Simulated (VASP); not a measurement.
# CoSi (NiAs type) (P6_3/mmc) in VASP: relaxation of cell and atoms with PBE

Aim: the relaxation of cell and atoms of CoSi (NiAs type) with PBE.

Program: VASP 6.6.1. These are calculated values, not measurements. Logs are shortened: lines on timing, memory, paths and dates and some standing lists are left out, and cuts for length are marked.

## Step 1: The cell of the first run

The structure is hexagonal, space group P6_3/mmc (No. 194). Conventional cell: a = 3.355 Å, b = 3.355 Å, c = 5.200 Å, α = 90.00°, β = 90.00°, γ = 120.00°. Co (site symmetry -3m) has 6 Si at 2.33 Å and 2 Co at 2.60 Å within 3.1 Å. Within 3.1 Å of Si (site symmetry -6m2) lie 6 Co at 2.33 Å.

## Step 2: Relaxation of cell and atoms, PBE, target pressure -0.00054 GPa, at which the enthalpy is minimised

The input, INCAR:

```
SYSTEM = CoSi
ALGO = Normal
EDIFF = 1E-6
EDIFFG = -0.005
ENCUT = 600
GGA = PE
IBRION = 2
ISIF = 3
ISMEAR = -1
LASPH = .True.
LCHARG = .False.
LREAL = .False.
LWAVE = .False.
NELM = 60
NSW = 60
PREC = Accurate
PSTRESS = -0.0054
SIGMA = 0.05
```

The input, KPOINTS:

```
k-points
0
Gamma
  11 11 6
  0 0 0
```

The input, POSCAR:

```
CoSi
1.0
    3.3548153425      0.0000000000      0.0000000000
   -1.6774076713      2.9053553116      0.0000000000
    0.0000000000      0.0000000000      5.1999637809
Co Si
2 2
Direct
    0.0000000000      0.0000000000      0.0000000000
    0.0000000000      0.0000000000      0.5000000000
    0.3333333333      0.6666666667      0.2500000000
    0.6666666667      0.3333333333      0.7500000000
```

Potentials or basis: VASP PAW PBE potentials, release 64 (Co, Si).

Launch:

```bash
cat potpaw_PBE.64/Co/POTCAR potpaw_PBE.64/Si/POTCAR > POTCAR
mpirun -np 1 vasp_std > vasp.out
```

OUTCAR:

```text
SYSTEM = CoSi
   EDIFF = 1E-6
   EDIFFG = -0.005
   ENCUT = 600
   GGA = PE
   IBRION = 2
   ISIF = 3
   ISMEAR = -1
   LASPH = .True.
   LREAL = .False.
   NELM = 60
   NSW = 60
   PREC = Accurate
   PSTRESS = -0.0054

 ion  position               nearest neighbor table
   1  0.000  0.000  0.000-   3 2.33   4 2.33   4 2.33   3 2.33   4 2.33   3 2.33   2 2.60   2 2.60

   2  0.000  0.000  0.500-   3 2.33   4 2.33   4 2.33   3 2.33   4 2.33   3 2.33   1 2.60   1 2.60

   3  0.333  0.667  0.250-   1 2.33   2 2.33   1 2.33   2 2.33   1 2.33   2 2.33
   4  0.667  0.333  0.750-   1 2.33   2 2.33   1 2.33   2 2.33   1 2.33   2 2.33

  LATTYP: Found a hexagonal cell.
 ALAT       =     3.3548153425
 C/A-ratio  =     1.5500000000

  Lattice vectors:

 A1 = (   3.3548153425,   0.0000000000,   0.0000000000)
 A2 = (  -1.6774076713,   2.9053553116,   0.0000000000)
 A3 = (   0.0000000000,   0.0000000000,   5.1999637809)

Analysis of symmetry for initial positions (statically):
=====================================================================
 Subroutine PRICEL returns:
 Original cell was already a primitive cell.

 Routine SETGRP: Setting up the symmetry group for a
 hexagonal supercell.

 Subroutine GETGRP returns: Found 24 space group operations
 (whereof 12 operations were pure point group operations)
 out of a pool of 24 trial point group operations.

The static configuration has the point symmetry D_3d.
 The point group associated with its full space group is D_6h.

Analysis of symmetry for dynamics (positions and initial velocities):
=====================================================================
 Subroutine PRICEL returns:
 Original cell was already a primitive cell.

 Routine SETGRP: Setting up the symmetry group for a
 hexagonal supercell.

 Subroutine GETGRP returns: Found 24 space group operations
 (whereof 12 operations were pure point group operations)
 out of a pool of 24 trial point group operations.

The dynamic configuration has the point symmetry D_3d.
 The point group associated with its full space group is D_6h.

 Subroutine INISYM returns: Found 24 space group operations
 (whereof 12 operations are pure point group operations),
 and found     1 'primitive' translations

----------------------------------------------------------------------------------------

                                     Primitive cell

  volume of cell :      50.6837

  direct lattice vectors                    reciprocal lattice vectors
     3.354815342  0.000000000  0.000000000     0.298078999  0.172095990  0.000000000
    -1.677407671  2.905355312  0.000000000     0.000000000  0.344191981  0.000000000
     0.000000000  0.000000000  5.199963781     0.000000000  0.000000000  0.192309032

  length of vectors
     3.354815342  3.354815343  5.199963781     0.344191981  0.344191981  0.192309032

  position of ions in fractional coordinates (direct lattice)
     0.000000000  0.000000000  0.000000000
     0.000000000  0.000000000  0.500000000
     0.333333333  0.666666667  0.250000000
     0.666666667  0.333333333  0.750000000

  ion indices of the primitive-cell ions
   primitive index   ion index
                 1           1
                 2           2
                 3           3
                 4           4

----------------------------------------------------------------------------------------

 KPOINTS: k-points

Automatic generation of k-mesh.
 Grid dimensions read from file:
 generate k-points for:   11   11    6

 Generating k-lattice:

  Cartesian coordinates                     Fractional coordinates (reciprocal lattice)
     0.027098091  0.015645090  0.000000000     0.090909091 -0.000000000  0.000000000
     0.000000000  0.031290180  0.000000000     0.000000000  0.090909091  0.000000000
     0.000000000  0.000000000  0.032051505     0.000000000  0.000000000  0.166666667

  Length of vectors
     0.031290180  0.031290180  0.032051505

  Shift w.r.t. Gamma in fractional coordinates (k-lattice)
     0.000000000  0.000000000  0.000000000

 Subroutine IBZKPT returns following result:
 ===========================================

 Found     64 irreducible k-points:

 Following reciprocal coordinates:
            Coordinates               Weight
  0.000000  0.000000  0.000000      1.000000
  0.090909  0.000000  0.000000      6.000000
  0.181818  0.000000  0.000000      6.000000
  0.272727  0.000000  0.000000      6.000000
  0.363636 -0.000000  0.000000      6.000000
  0.454545  0.000000  0.000000      6.000000
[... 16 lines left out ...]
  0.090909  0.090909  0.166667     12.000000
  0.181818  0.090909  0.166667     24.000000
 [... further k-points ...]
   k-points           NKPTS =     64   k-points in BZ     NKDIM =     64   number of bands    NBANDS=     17
   number of dos      NEDOS =    301   number of ions     NIONS =      4
   total plane-waves  NPLWV =  32928
   dimension x,y,z NGX =    28 NGY =   28 NGZ =   42
   dimension x,y,z NGXF=    56 NGYF=   56 NGZF=   84
   ions per type =               2   2
   NGX,Y,Z   is equivalent  to a cutoff of  13.88, 13.88, 13.43 a.u.
   NGXF,Y,Z  is equivalent  to a cutoff of  27.75, 27.75, 26.86 a.u.
 SYSTEM =  CoSi
   PREC   = accura    normal or accurate (medium, high low for compatibility)
   ISTART =      0    job   : 0-new  1-cont  2-samecut
   ICHARG =      2    charge: 1-file 2-atom 10-const
   ISPIN  =      1    spin polarized calculation?
   LNONCOLLINEAR =      F non collinear calculations
   LSORBIT =      F    spin-orbit coupling
   LASPH  =      T    aspherical Exc in radial PAW
   ENCUT  =  600.0 eV  44.10 Ry    6.64 a.u.   6.70  6.70 10.39*2*pi/ulx,y,z
   NELM   =     60;   NELMIN=  2; NELMDL= -5     # of ELM steps
   EDIFF  = 0.1E-05   stopping-criterion for ELM
   LREAL  =      F    real-space projection
   EDIFFG = -.5E-02   stopping-criterion for IOM
   NSW    =     60    number of steps for IOM
   IBRION =      2    ionic relax: 0-MD 1-quasi-New 2-CG
   NFREE  =      1    steps in history (QN), initial steepest desc. (CG)
   ISIF   =      3    stress and relaxation
   ISYM   =      2    0-nonsym 1-usesym 2-fastsym
   POTIM  = 0.5000    time-step for ionic-motion
   TEBEG  =    0.0;   TEEND  =   0.0 temperature during run
   PSTRESS=   -0.0 pullay stress
   NELECT =      26.0000    total number of electrons
   NUPDOWN=      -1.0000    fix difference up-down
   EMIN   =  10.00;   EMAX   =-10.00  energy-range for DOS
   EFERMI =   0.00;   METHOD = LEGACY
   ISMEAR =    -1;   SIGMA  =   0.05  broadening in eV -4-tet -1-fermi 0-gaus
   EFERMI_NEDOS =   21; number of points for ismear=-14 and -15
   IALGO  =     38    algorithm
   IMIX   =      4    mixing-type and parameters
     AMIX     =   0.40;   BMIX     =  1.00
     AMIX_MAG =   1.60;   BMIX_MAG =  1.00
  volume/ion in A,a.u.               =      12.67        85.51
  Fermi-wavevector in a.u.,A,eV,Ry     =   1.310519  2.476521 23.367451  1.717459
  Thomas-Fermi vector in A             =   2.441043
   LORBIT       =      0    0 simple, 1 ext, 2 COOP (PROOUT), +10 PAW based schemes
   GGA     = PE    functional components
   LHFCALC =     F    Hartree Fock is set to
   AEXX    =    0.0000 exact exchange contribution
   IVDW    =     0    specifies the selected vdW correction
   LEPSILON=     F    determine dielectric tensor
   LRPA    =     F    only Hartree local field effects (RPA)
 conjugate gradient relaxation of ions
 non-spin polarized calculation
  energy-cutoff  :      600.00
  volume of cell :       50.68
 maximum number of plane-waves:      1725
 NGX is ok and might be reduce to    28
   NGX = 13   NGY = 13   NGZ = 21

--------------------------------------- Ionic step        1  -------------------------------------------

 number of electron      26.0000006 magnetization

 Free energy of the ion-electron system (eV)
  ---------------------------------------------------
  ext. energy  EPLUGINS =         0.00000000
  ---------------------------------------------------
  free energy    TOTEN  =       -26.37021888 eV

  energy without entropy =      -26.35068785  energy(sigma->0) =      -26.36045337

------------------------ aborting loop because EDIFF is reached ----------------------------------------

  FORCE on cell =-STRESS in cart. coord.  units (eV):
  Direction    XX          YY          ZZ          XY          YZ          ZX
  --------------------------------------------------------------------------------------
  -------------------------------------------------------------------------------------
  Total       -0.6973853     -0.6973853     -2.5804462      0.0000000     -0.0000000      0.0000000
  in kB      -22.0452568    -22.0452568    -81.5712640      0.0000000     -0.0000000      0.0000000
  external PRESSURE =     -41.8818592 kB  Pullay stress =      -0.0054000 kB
[... 25 lines left out ...]
  enthalpy is  TOTEN    =       -26.3703897062 eV   P V=       -0.0001708250

--------------------------------------- Ionic step        2  -------------------------------------------

 number of electron      26.0000007 magnetization

 E-fermi :  10.1749     XC(G=0): -12.2398

 val. band max:       10.1672449517   @ k =   0.2727   0.2727   0.3333
 cond. band min:      10.1798275318   @ k =   0.2727   0.1818   0.5000
 fundamental gap:      0.0125825801
 Fermi energy:        10.1749005886

 k-point     1 :       0.0000    0.0000    0.0000
  band No.  band energies     occupation
      1      -2.0410      2.00000
      2       2.9524      2.00000
      3       3.8283      2.00000
      4       6.8437      2.00000
      5       6.8437      2.00000
      6       7.0844      2.00000
[... 9 lines left out ...]
     16      16.1444      0.00000
     17      16.6100      0.00000
[... 737 lines left out ...]
  enthalpy is  TOTEN    =       -26.4102899079 eV   P V=       -0.0001674444

--------------------------------------- Ionic step        9  -------------------------------------------

 number of electron      26.0000000 magnetization

 Free energy of the ion-electron system (eV)
  ---------------------------------------------------
  ext. energy  EPLUGINS =         0.00000000
  ---------------------------------------------------
  free energy    TOTEN  =       -26.41013954 eV

  energy without entropy =      -26.39036750  energy(sigma->0) =      -26.40025352

 E-fermi :   9.7570     XC(G=0): -12.1026

 val. band max:        9.7492095473   @ k =   0.3636   0.1818   0.1667
 cond. band min:       9.7581079741   @ k =   0.2727   0.1818   0.5000
 fundamental gap:      0.0088984268
 Fermi energy:         9.7570041045

 k-point     1 :       0.0000    0.0000    0.0000
  band No.  band energies     occupation
      1      -2.2199      2.00000
      2       2.7858      2.00000
      3       3.6549      2.00000
      4       6.5063      2.00000
      5       6.5063      2.00000
      6       6.7999      2.00000
[... 9 lines left out ...]
     16      15.7468      0.00000
     17      15.9390      0.00000
[... 491 lines left out ...]
  FREE ENERGIE OF THE ION-ELECTRON SYSTEM (eV)
  ---------------------------------------------------
  free  energy   TOTEN  =       -26.4101395415 eV

  energy  without entropy=      -26.3903675013  energy(sigma->0) =      -26.40025352

  enthalpy is  TOTEN    =       -26.4103068448 eV   P V=       -0.0001673034

 reached required accuracy - stopping structural energy minimisation
```

Run time: 11 min. Hardware: 1 thread of AMD EPYC 7R13, shared host; peak memory 0.2 GiB.

What came out:

| Item | Value |
| --- | --- |
| Free energy | -26.4101 eV |
| Relaxed volume | 12.41 Å³/atom |
| Relaxed cell | a = 3.377 Å, b = 3.377 Å, c = 5.026 Å, α = 90.00°, β = 90.00°, γ = 120.00° |
| Space group after relaxing (to 0.1 Å) | P6_3/mmc (No. 194) |
| Energy change on relaxing (the run minimises the enthalpy) | -10.0 meV/atom |
| Ionic steps | 9 |
| Pressure after relaxing | 0.0 GPa |
| Band gap on the k mesh | zero (bands 13 and 14 overlap by 3.27 eV) |

Step by step:
```csv
step,energy change (eV),largest force (eV/Å),pressure (GPa),volume (Å³)
1,0.0000,0.0000,-4.19,50.68
2,-0.0160,0.0000,5.09,48.28
3,-0.0287,0.0000,1.15,49.22
4,-0.0381,0.0000,0.42,49.45
5,-0.0398,0.0000,0.17,49.57
6,-0.0399,0.0000,0.19,49.60
7,-0.0399,0.0000,0.13,49.61
8,-0.0399,0.0000,-0.07,49.68
9,-0.0399,0.0000,-0.02,49.64
```

Final structure:
```cif
data_structure
_symmetry_space_group_name_H-M 'P 1'
_symmetry_Int_Tables_number 1
_cell_length_a 3.3769
_cell_length_b 3.3769
_cell_length_c 5.0265
_cell_angle_alpha 90.000
_cell_angle_beta 90.000
_cell_angle_gamma 120.000
_cell_volume 49.64
loop_
_atom_site_label
_atom_site_type_symbol
_atom_site_fract_x
_atom_site_fract_y
_atom_site_fract_z
_atom_site_occupancy
Co1 Co 0.00000 0.00000 0.00000 1
Co2 Co 0.00000 0.00000 0.50000 1
Si1 Si 0.33333 0.66667 0.25000 1
Si2 Si 0.66667 0.33333 0.75000 1
```

Caveat: the cell is relaxed towards a set pressure, so the run minimises the enthalpy, not the energy; the run has no spin polarisation.
